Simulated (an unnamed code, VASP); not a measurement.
## LiCl in VASP and in the unnamed code

File INCAR:

```
SYSTEM = LiCl
ALGO     = Normal         ! electronic algorithm
EDIFF    = 1E-6           ! SCF threshold, eV
EDIFFG   = -0.001         ! ionic threshold
ENCUT    = 600            ! plane-wave cutoff, eV
GGA      = PE             ! functional
IBRION   = 2              ! ionic algorithm
ISIF     = 3              ! what is computed and relaxed
ISMEAR   = 0              ! smearing method
LASPH    = .TRUE.         ! aspherical terms in the spheres
LCHARG   = .FALSE.        ! write CHGCAR
LREAL    = .FALSE.        ! projectors in reciprocal space
LWAVE    = .FALSE.        ! write WAVECAR
NELM     = 80             ! most SCF steps
NSW      = 80             ! ionic steps
PREC     = Accurate       ! precision mode
SIGMA    = 0.01           ! smearing width, eV
```

File KPOINTS:

```
k-points
0
G
  4 4 4
  0 0 0
```

The input POSCAR:

```
LiCl
1.0
    6.7822671339      0.0000000000      0.0000000000
    0.0000000000      6.7822671339      0.0000000000
    0.0000000000      0.0000000000      6.7822671339
Li Cl
6 6
Direct
    0.7500000000      0.5000000000      0.0000000000
    0.5000000000      0.0000000000      0.7500000000
    0.0000000000      0.7500000000      0.5000000000
    0.0000000000      0.2500000000      0.5000000000
    0.2500000000      0.5000000000      0.0000000000
    0.5000000000      0.0000000000      0.2500000000
    0.5000000000      0.7500000000      0.0000000000
    0.7500000000      0.0000000000      0.5000000000
    0.0000000000      0.5000000000      0.7500000000
    0.2500000000      0.0000000000      0.5000000000
    0.0000000000      0.5000000000      0.2500000000
    0.5000000000      0.2500000000      0.0000000000
```

Input for the unnamed code:

```yaml
crystal:
  lattice:
    - [6.7822671339, 0.0, 0.0]
    - [0.0, 6.7822671339, 0.0]
    - [0.0, 0.0, 6.7822671339]
  atoms:
    - { symbol: Li, position: [0.75, 0.5, 0.0] }
    - { symbol: Li, position: [0.5, 0.0, 0.75] }
    - { symbol: Li, position: [0.0, 0.75, 0.5] }
    - { symbol: Li, position: [0.0, 0.25, 0.5] }
    - { symbol: Li, position: [0.25, 0.5, 0.0] }
    - { symbol: Li, position: [0.5, 0.0, 0.25] }
    - { symbol: Cl, position: [0.5, 0.75, 0.0] }
    - { symbol: Cl, position: [0.75, 0.0, 0.5] }
    - { symbol: Cl, position: [0.0, 0.5, 0.75] }
    - { symbol: Cl, position: [0.25, 0.0, 0.5] }
    - { symbol: Cl, position: [0.0, 0.5, 0.25] }
    - { symbol: Cl, position: [0.5, 0.25, 0.0] }
basis:
  ecutwfc: 420
kpoints:
  mp_grid: { grid: [4, 4, 4] }
hamiltonian:
  xc: pbe
scf:
  occupations: { method: fixed }
output:
  forces: true
  stress: true
  eigenvalues: true
relax:
  adjacent_minimum: "off"
  f_tol: 0.001
  max_steps: 60
  cell: { stress_tol: 0.01 }
```

Alike in both runs: task relaxation of cell and atoms; functional PBE; k mesh 4 × 4 × 4; no spin polarisation.

|  | VASP | unnamed code |
| --- | --- | --- |
| version | VASP 6.6.1 | unnamed code |
| potentials or method | VASP PAW PBE potentials, release 64 (Li_sv, Cl) | scalar-relativistic, plane waves, PAW |
| plane-wave cutoff (eV) | 600 | 420 |
| occupations | gaussian, width 0.01 eV | fixed |
| valence electrons in the cell | 60 | 60 |

The unnamed code gave:

- gap on the k mesh at the Fermi level, each at its own relaxed structure (eV): 5.36
- relaxed volume (Å³/atom): 26.00
- relaxed length of the cell vector where the two differ most in proportion (Å): 6.782

Question: Estimate VASP's values.

Answer: gap on the k mesh at the Fermi level, each at its own relaxed structure (eV): 5.36; relaxed volume (Å³/atom): 25.92; relaxed length of the cell vector where the two differ most in proportion (Å): 6.775.

Noted on VASP's run: the cutoff is under 1.25 times that of the potentials, so the pressure is a little rough.

How long it took:

- unnamed code: 5.4 s of wall time on 1 thread of an AMD EPYC 9R45 (Zen 5), started by `dft run input.yaml --threads 1 --pin off --max-ram 2560MiB --backend cpu --events-out ev --progress --plain --runs-dir out`.

Each time is that of a single run on a shared host, so it is rough. The unnamed code's time covers its whole relaxation, of 2 steps. The unnamed code was a development build.
